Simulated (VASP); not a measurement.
# SiGe5N8 (Pm) in VASP: single point with HSE06

Aim: the single point of SiGe5N8 with HSE06.

Program: VASP 6.6.1. These are calculated values, not measurements. Logs are shortened: lines on timing, memory, paths and dates and some standing lists are left out, and cuts for length are marked.

**1. The cell of the first run**

It takes space group Pm (No. 6, monoclinic). Conventional cell: a = 7.962 Å, b = 3.050 Å, c = 7.973 Å, α = 90.00°, β = 119.89°, γ = 90.00°. Si (site symmetry m) has 4 N at 1.73 to 1.78 Å within 2.3 Å. Within 2.4 Å of Ge (site symmetry m) lie 4 N at 1.83 to 1.87 Å. Ge (site symmetry m) has 4 N at 1.83 to 1.84 Å within 2.4 Å. Ge (site symmetry m) has 4 N at 1.82 to 1.84 Å within 2.4 Å. Ge (site symmetry m) has 4 N at 1.83 Å within 2.4 Å. Ge (site symmetry m) has 4 N at 1.82 to 1.83 Å within 2.4 Å. N (site symmetry m) has 1 Si at 1.73 Å and 2 Ge at 1.83 Å within 2.3 Å. Within 2.4 Å of N (site symmetry m) lie 3 Ge at 1.82 to 1.84 Å.

**2. Single point, HSE06**

Contents of POSCAR:

```
SiGe5N8
1.0
    7.9800534345      0.0000000000      0.0066348454
    0.0000000000      3.0498081989      0.0000000000
   -3.9842771344      0.0000000000      6.8928615546
Si Ge N
1 5 8
Direct
    0.5917864560      0.5000000000      0.8262824589
    0.8251825542      0.0000000000      0.2275009062
    0.7637896690      0.0000000000      0.5971431498
    0.2370015749      0.5000000000      0.4094395672
    0.1733214275      0.5000000000      0.7648630200
    0.4064477294      0.0000000000      0.1723020115
    0.3430298430      0.5000000000      0.6732471619
    0.6675426340      0.0000000000      0.3341582938
    0.6969314674      0.5000000000      0.6797159818
    0.6601490397      0.0000000000      0.9591132533
    0.0274371670      0.0000000000      0.6945221160
    0.9717631574      0.5000000000      0.2977532061
    0.3070339056      0.0000000000      0.3353917212
    0.3285833747      0.5000000000      0.0285671523
```

Contents of INCAR.step1:

```
SYSTEM = SiGe5N8
PREC = Accurate
ENCUT = 520
EDIFF = 1E-5
ISMEAR = 0
SIGMA = 0.01
LREAL = .FALSE.
LASPH = .TRUE.
NELM = 60
ALGO = Normal
ISIF = 2
LWAVE = .TRUE.
LCHARG = .FALSE.
NBANDS = 70
GGA = PE
KPAR = 8
```

Contents of INCAR.step2:

```
SYSTEM = SiGe5N8
PREC = Accurate
ENCUT = 520
EDIFF = 1E-6
ISMEAR = 0
SIGMA = 0.01
LREAL = .FALSE.
LASPH = .TRUE.
NELM = 60
ALGO = Normal
ISIF = 2
LWAVE = .FALSE.
LCHARG = .FALSE.
GGA = PE
LHFCALC = .TRUE.
HFSCREEN = 0.2079
PRECFOCK = Fast
NBANDS = 70
ISTART = 1
KPAR = 8
```

Contents of KPOINTS:

```
Automatic mesh
0
G
  2 6 2
  0 0 0
```

Potentials or basis: VASP PAW PBE potentials, release 64 (Si, Ge_d, N).

Run with:

```sh
$ cat potpaw_PBE.64/Si/POTCAR potpaw_PBE.64/Ge_d/POTCAR potpaw_PBE.64/N/POTCAR > POTCAR
$ cp INCAR.step1 INCAR
$ mpirun -np 8 vasp_std > vasp.out
$ cp INCAR.step2 INCAR
$ mpirun -np 8 vasp_std > vasp.out
```

OUTCAR:

```text
SYSTEM = SiGe5N8
   PREC = Accurate
   ENCUT = 520
   EDIFF = 1E-6
   ISMEAR = 0
   LREAL = .FALSE.
   LASPH = .TRUE.
   NELM = 60
   ISIF = 2
   GGA = PE
   LHFCALC = .TRUE.
   HFSCREEN = 0.2079
   PRECFOCK = Fast
   ISTART = 1

 ion  position               nearest neighbor table
   1  0.592  0.500  0.826-   7 1.73   9 1.74  10 1.78  10 1.78
   2  0.825  0.000  0.228-  12 1.83  12 1.83   8 1.84  10 1.87
   3  0.764  0.000  0.597-   8 1.83   9 1.84   9 1.84  11 1.84
   4  0.237  0.500  0.409-  13 1.82  13 1.82   7 1.83  12 1.84
   5  0.173  0.500  0.765-  11 1.83  11 1.83  14 1.83   7 1.83
   6  0.406  0.000  0.172-  14 1.82  14 1.82   8 1.82  13 1.83
   7  0.343  0.500  0.673-   1 1.73   4 1.83   5 1.83
   8  0.668  0.000  0.334-   6 1.82   3 1.83   2 1.84
   9  0.697  0.500  0.680-   1 1.74   3 1.84   3 1.84
  10  0.660  0.000  0.959-   1 1.78   1 1.78   2 1.87
  11  0.027  0.000  0.695-   5 1.83   5 1.83   3 1.84
  12  0.972  0.500  0.298-   2 1.83   2 1.83   4 1.84
  13  0.307  0.000  0.335-   4 1.82   4 1.82   6 1.83
  14  0.329  0.500  0.029-   6 1.82   6 1.82   5 1.83

  LATTYP: Found a simple monoclinic cell.
 ALAT       =     7.9615328106
 B/A-ratio  =     0.3830679684
 C/A-ratio  =     1.0014446551
 COS(beta)  =    -0.4983963712

  Lattice vectors:

 A1 = (  -3.9842771344,   0.0000000000,   6.8928615546)
 A2 = (   0.0000000000,   3.0498081989,   0.0000000000)
 A3 = (  -3.9957763001,   0.0000000000,  -6.8994964000)

Analysis of symmetry for initial positions (statically):
=====================================================================
 Subroutine PRICEL returns:
 Original cell was already a primitive cell.

 Routine SETGRP: Setting up the symmetry group for a
 simple monoclinic supercell.

 Subroutine GETGRP returns: Found  2 space group operations
 (whereof  2 operations were pure point group operations)
 out of a pool of  4 trial point group operations.

The static configuration has the point symmetry C_1h.

Analysis of symmetry for dynamics (positions and initial velocities):
=====================================================================
 Subroutine PRICEL returns:
 Original cell was already a primitive cell.

 Routine SETGRP: Setting up the symmetry group for a
 simple monoclinic supercell.

 Subroutine GETGRP returns: Found  2 space group operations
 (whereof  2 operations were pure point group operations)
 out of a pool of  4 trial point group operations.

The dynamic configuration has the point symmetry C_1h.

 Subroutine INISYM returns: Found  2 space group operations
 (whereof  2 operations are pure point group operations),
 and found     1 'primitive' translations

----------------------------------------------------------------------------------------

                                     Primitive cell

  volume of cell :     167.8366

  direct lattice vectors                    reciprocal lattice vectors
     7.980053435  0.000000000  0.006634845     0.125252249  0.000000000  0.072399492
     0.000000000  3.049808199  0.000000000     0.000000000  0.327889472  0.000000000
    -3.984277134  0.000000000  6.892861555    -0.000120564  0.000000000  0.145007938

  length of vectors
     7.980056193  3.049808199  7.961532811     0.144671394  0.327889472  0.145007988

  position of ions in fractional coordinates (direct lattice)
     0.591786456  0.500000000  0.826282459
     0.825182554  0.000000000  0.227500906
     0.763789669  0.000000000  0.597143150
     0.237001575  0.500000000  0.409439567
     0.173321427  0.500000000  0.764863020
     0.406447729  0.000000000  0.172302012
     0.343029843  0.500000000  0.673247162
     0.667542634  0.000000000  0.334158294
     0.696931467  0.500000000  0.679715982
     0.660149040  0.000000000  0.959113253
     0.027437167  0.000000000  0.694522116
     0.971763157  0.500000000  0.297753206
     0.307033906  0.000000000  0.335391721
     0.328583375  0.500000000  0.028567152

  ion indices of the primitive-cell ions
   primitive index   ion index
                 1           1
                 2           2
                 3           3
                 4           4
                 5           5
                 6           6
                 7           7
                 8           8
                 9           9
                10          10
                11          11
                12          12
                13          13
                14          14

----------------------------------------------------------------------------------------

 KPOINTS: Automatic mesh

Automatic generation of k-mesh.
 Grid dimensions read from file:
 generate k-points for:    2    6    2

 Generating k-lattice:

  Cartesian coordinates                     Fractional coordinates (reciprocal lattice)
     0.062626125  0.000000000  0.036199746     0.500000000  0.000000000  0.000000000
     0.000000000  0.054648245  0.000000000     0.000000000  0.166666667  0.000000000
    -0.000060282  0.000000000  0.072503969    -0.000000000  0.000000000  0.500000000

  Length of vectors
     0.072335697  0.054648245  0.072503994

  Shift w.r.t. Gamma in fractional coordinates (k-lattice)
     0.000000000  0.000000000  0.000000000

 Subroutine IBZKPT returns following result:
 ===========================================

 Found     16 irreducible k-points:

 Following reciprocal coordinates:
            Coordinates               Weight
  0.000000  0.000000  0.000000      1.000000
  0.500000  0.000000 -0.000000      1.000000
  0.000000  0.166667  0.000000      2.000000
  0.500000  0.166667 -0.000000      2.000000
  0.000000  0.333333  0.000000      2.000000
  0.500000  0.333333 -0.000000      2.000000
[... 8 lines left out ...]
 -0.000000  0.500000  0.500000      1.000000
  0.500000  0.500000  0.500000      1.000000
   k-points           NKPTS =     16   k-points in BZ     NKDIM =     24   number of bands    NBANDS=     70
   number of dos      NEDOS =    301   number of ions     NIONS =     14
   total plane-waves  NPLWV =  86400
   dimension x,y,z NGX =    60 NGY =   24 NGZ =   60
   dimension x,y,z NGXF=   120 NGYF=   48 NGZF=  120
   ions per type =               1   5   8
   NGX,Y,Z   is equivalent  to a cutoff of  12.50, 13.08, 12.53 a.u.
   NGXF,Y,Z  is equivalent  to a cutoff of  25.00, 26.16, 25.06 a.u.
 SYSTEM =  SiGe5N8
   PREC   = accura    normal or accurate (medium, high low for compatibility)
   ISTART =      1    job   : 0-new  1-cont  2-samecut
   ICHARG =      0    charge: 1-file 2-atom 10-const
   ISPIN  =      1    spin polarized calculation?
   LNONCOLLINEAR =      F non collinear calculations
   LSORBIT =      F    spin-orbit coupling
   LASPH  =      T    aspherical Exc in radial PAW
   ENCUT  =  520.0 eV  38.22 Ry    6.18 a.u.  14.84  5.67 14.80*2*pi/ulx,y,z
   NELM   =     60;   NELMIN=  2; NELMDL=  0     # of ELM steps
   EDIFF  = 0.1E-05   stopping-criterion for ELM
   LREAL  =      F    real-space projection
   EDIFFG = 0.1E-04   stopping-criterion for IOM
   NSW    =      0    number of steps for IOM
   IBRION =     -1    ionic relax: 0-MD 1-quasi-New 2-CG
   NFREE  =      0    steps in history (QN), initial steepest desc. (CG)
   ISIF   =      2    stress and relaxation
   ISYM   =      3    0-nonsym 1-usesym 2-fastsym
   POTIM  = 0.5000    time-step for ionic-motion
   TEBEG  =    0.0;   TEEND  =   0.0 temperature during run
   PSTRESS=    0.0 pullay stress
   NELECT =     114.0000    total number of electrons
   NUPDOWN=      -1.0000    fix difference up-down
   EMIN   =  10.00;   EMAX   =-10.00  energy-range for DOS
   EFERMI =   0.00;   METHOD = LEGACY
   ISMEAR =     0;   SIGMA  =   0.01  broadening in eV -4-tet -1-fermi 0-gaus
   EFERMI_NEDOS =   21; number of points for ismear=-14 and -15
   IALGO  =     38    algorithm
   IMIX   =      1    mixing-type and parameters
     AMIX     =   0.40;   BMIX     =  1.00
     AMIX_MAG =   1.60;   BMIX_MAG =  1.00
  volume/ion in A,a.u.               =      11.99        80.90
  Fermi-wavevector in a.u.,A,eV,Ry     =   1.439067  2.719442 28.176482  2.070913
  Thomas-Fermi vector in A             =   2.557964
   LORBIT       =      0    0 simple, 1 ext, 2 COOP (PROOUT), +10 PAW based schemes
   GGA     = PE    functional components
   LHFCALC =     T    Hartree Fock is set to
   PRECFOCK=fast      Normal, Fast or Accurate (Low or Medium for compatibility)
   ENCUT4O =  -1.0   cutoff for four orbital integrals eV
   NKREDX  =     1    reduce k-point grid by
   NKREDY  =     1    reduce k-point grid by
   NKREDZ  =     1    reduce k-point grid by
   AEXX    =    0.2500 exact exchange contribution
   HFSCREEN=    0.2079 screening length (either q_TF or 0.3 A-1)
   HFSCREENC=   0.2079 screening length for correlation (either q_TF or 0.3 A-1)
   ENCUTFOCK=  -1.0 apply spherical cutoff to Coloumb kernel
   IVDW    =     0    specifies the selected vdW correction
   LEPSILON=     F    determine dielectric tensor
   LRPA    =     F    only Hartree local field effects (RPA)
 non-spin polarized calculation
 Gauss-broadening in eV      SIGMA  =   0.01
  energy-cutoff  :      520.00
  volume of cell :      167.84
 maximum number of plane-waves:      4548
 NGX is ok and might be reduce to    60
  NGX = 36; NGY = 14; NGZ = 36

 number of electron     114.0000003 magnetization

 Free energy of the ion-electron system (eV)
  ---------------------------------------------------
  ext. energy  EPLUGINS =         0.00000000
  ---------------------------------------------------
  free energy    TOTEN  =      -119.44150098 eV

  energy without entropy =     -119.44150098  energy(sigma->0) =     -119.44150098

 E-fermi :   4.5663     XC(G=0):  -8.9366

 val. band max:        4.4213155570   @ k =   0.0000   0.0000   0.0000
 cond. band min:       8.5468093250   @ k =   0.0000   0.0000   0.0000
 fundamental gap:      4.1254937679
 Fermi energy:         4.5663195894

 k-point     1 :       0.0000    0.0000    0.0000
  band No.  band energies     occupation
      1     -22.6920      2.00000
      2     -22.6648      2.00000
      3     -22.6354      2.00000
      4     -22.6092      2.00000
      5     -22.5976      2.00000
      6     -22.5658      2.00000
[... 61 lines left out ...]
     68      13.9845      0.00000
     69      14.5316      0.00000

 k-point     2 :       0.5000    0.0000   -0.0000
  band No.  band energies     occupation
      1     -22.6913      2.00000
      2     -22.6659      2.00000
      3     -22.6365      2.00000
      4     -22.6086      2.00000
      5     -22.5923      2.00000
      6     -22.5687      2.00000
[... 61 lines left out ...]
     68      13.4610      0.00000
     69      14.1990      0.00000

 k-point     3 :       0.0000    0.1667    0.0000
  band No.  band energies     occupation
      1     -22.6721      2.00000
      2     -22.6515      2.00000
      3     -22.6281      2.00000
      4     -22.5957      2.00000
      5     -22.5872      2.00000
      6     -22.5724      2.00000
[... 925 lines left out ...]
     68      12.9159      0.00000
     69      12.9526      0.00000

 k-point    16 :       0.5000    0.5000    0.5000
  band No.  band energies     occupation
      1     -22.6525      2.00000
      2     -22.6523      2.00000
      3     -22.6467      2.00000
      4     -22.6097      2.00000
      5     -22.5849      2.00000
      6     -22.5813      2.00000
[... 61 lines left out ...]
     68      12.9442      0.00000
     69      13.3301      0.00000
 [bands above 69 left out]

------------------------ aborting loop because EDIFF is reached ----------------------------------------

  FORCE on cell =-STRESS in cart. coord.  units (eV):
  Direction    XX          YY          ZZ          XY          YZ          ZX
  --------------------------------------------------------------------------------------
  -------------------------------------------------------------------------------------
  Total       -1.3964611     -1.4089733     -1.3484212      0.0000000      0.0000000     -0.0122930
  in kB      -13.3306973    -13.4501399    -12.8721055      0.0000000      0.0000000     -0.1173500
  external PRESSURE =     -13.2176476 kB  Pullay stress =       0.0000000 kB

 VOLUME and BASIS-vectors are now :
 -----------------------------------------------------------------------------
  energy-cutoff  :      520.00
  volume of cell :      167.84
      direct lattice vectors                 reciprocal lattice vectors
     7.980053435  0.000000000  0.006634845     0.125252249  0.000000000  0.072399492
     0.000000000  3.049808199  0.000000000     0.000000000  0.327889472  0.000000000
    -3.984277134  0.000000000  6.892861555    -0.000120564  0.000000000  0.145007938

 POSITION                                       TOTAL-FORCE (eV/Angst)
 -----------------------------------------------------------------------------------
      1.43035      1.52490      5.69938        -0.017608      0.000000     -0.055235
      5.67857      0.00000      1.57361        -0.015234      0.000000      0.026855
      3.71590      0.00000      4.12109        -0.014789      0.000000      0.002222
      0.25996      1.52490      2.82378         0.033527      0.000000      0.016710
     -1.66431      1.52490      5.27324         0.020418      0.000000      0.015120
      2.55698      0.00000      1.19035         0.010058      0.000000      0.006751
      0.05499      1.52490      4.64288        -0.054647      0.000000     -0.039375
      3.99565      0.00000      2.30774        -0.001948      0.000000     -0.005540
      2.85337      1.52490      4.68981         0.076372      0.000000     -0.041748
      1.44665      0.00000      6.61541         0.030948      0.000000      0.044558
     -2.54822      0.00000      4.78743         0.023894      0.000000      0.040418
      6.56839      1.52490      2.05882        -0.028606      0.000000     -0.036019
      1.11385      0.00000      2.31385        -0.048872      0.000000     -0.009790
      2.50829      1.52490      0.19909        -0.013513      0.000000      0.035073
 -----------------------------------------------------------------------------------
    total drift:                                0.000617     -0.000003      0.001571

  FREE ENERGIE OF THE ION-ELECTRON SYSTEM (eV)
  ---------------------------------------------------
  free  energy   TOTEN  =      -119.4415009768 eV

  energy  without entropy=     -119.4415009768  energy(sigma->0) =     -119.44150098
```

Run time: 59 min. Hardware: 8 MPI ranks of Intel Xeon Platinum 8488C (Sapphire Rapids), shared host; peak memory 0.6 GiB.

Results:

| Property | Result |
| --- | --- |
| Free energy | -119.4415 eV |
| Pressure | -1.3 GPa |
| Largest force | 0.087 eV/Å |
| Band gap on the k mesh | 4.13 eV |

Forces on the atoms (eV/Å):
```
Si  -0.018  0.000 -0.055
Ge  -0.015  0.000  0.027
Ge  -0.015  0.000  0.002
Ge   0.034  0.000  0.017
Ge   0.020  0.000  0.015
Ge   0.010  0.000  0.007
N   -0.055  0.000 -0.039
N   -0.002  0.000 -0.006
N    0.076  0.000 -0.042
N    0.031  0.000  0.045
N    0.024  0.000  0.040
N   -0.029  0.000 -0.036
N   -0.049  0.000 -0.010
N   -0.014  0.000  0.035
```

Caveat: the k points lie up to 0.46 Å⁻¹ apart; the PAW data sets were made with another functional, which shifts forces and pressure a little.
